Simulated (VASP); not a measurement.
**Na: single point with PBE**

System: Na.

```
CELL_PARAMETERS angstrom
0.00000 5.17890 5.17890
5.17890 0.00000 5.17890
5.17890 5.17890 0.00000
ATOMIC_POSITIONS crystal
Na 0.50000 0.50000 0.50000
```

* Program: VASP 6.6.1
* Task: single point
* Functional: PBE
* Potentials or basis: VASP PAW PBE potentials, release 64 (Na_pv)
* Cutoff: 400 eV
* k mesh: 4 × 4 × 4
* Occupations: gaussian, width 0.1 eV
* Spin: no spin polarisation

- Pressure: -0.2 GPa
- Band gap on the k mesh: zero (an odd number of electrons rules out a gap without spin polarisation)

Levels at points of the mesh, in eV from the Fermi level:
| k point | band 1 | band 2 | band 3 | band 4 | band 5 | band 6 | band 7 | band 8 |
| --- | --- | --- | --- | --- | --- | --- | --- | --- |
| (0.00, 0.00, 0.00) | -26.14 | -26.14 | -26.14 | -0.55 | 3.16 | 3.16 | 3.16 | 3.46 |
| (0.50, 0.00, 0.00) | -26.14 | -26.14 | -26.14 | -0.02 | 1.17 | 2.90 | 2.90 | 3.37 |
| (0.50, 0.50, 0.00) | -26.14 | -26.14 | -26.14 | 0.18 | 1.35 | 2.36 | 2.36 | 2.87 |

It took 41 s on 1 thread of Intel Xeon 8259CL, on a shared host, peak memory 0.3 GiB.
